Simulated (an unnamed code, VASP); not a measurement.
## Two plane-wave programs on TiSO

```
CELL_PARAMETERS angstrom
3.08481 0.00000 0.00000
-1.54241 2.67153 0.00000
0.00000 0.00000 29.96352
ATOMIC_POSITIONS crystal
Ti 0.33333 0.66667 0.30897
O 0.66667 0.33333 0.33911
S 0.66667 0.33333 0.25302
```

Alike in both runs: task single point; functional PBE; k mesh 12 × 12 × 1; no spin polarisation.

|  | VASP | unnamed code |
| --- | --- | --- |
| version | VASP 6.6.1 | unnamed code |
| potentials or method | VASP PAW PBE potentials, release 64 (Ti_sv, O, S) | plane waves, PAW |
| plane-wave cutoff (eV) | 520 | 420 |
| occupations | gaussian, width 0.01 eV | fixed |
| valence electrons in the cell | 24 | 24 |

The unnamed code gave:

| Quantity | Value |
| --- | --- |
| gap on the k mesh at the Fermi level (eV) | 0.66 |
| rms of the force components (eV/Å) | 0.106 |

Which values does VASP return?

gap on the k mesh at the Fermi level (eV): 0.66; rms of the force components (eV/Å): 0.110.

Atom by atom the forces differ by 0.022 eV/Å (rms over components).

How long it took:

|  | VASP | unnamed code |
| --- | --- | --- |
| wall time | not given | 6.3 s |
| run on | 1 core | 2 threads |
| processor | AMD EPYC 7R13 (Zen 3) | Arm Neoverse V1 |
| launch command | `mpirun -np 1 vasp_std > vasp.out` | `dft run input.yaml --threads 2 --pin off --max-ram 2764MiB --backend cpu --events-out ev --progress --plain --runs-dir out` |

Each run was timed once on a shared host, so it is rough. A time includes anything else that the run computed. The unnamed code was a development build.
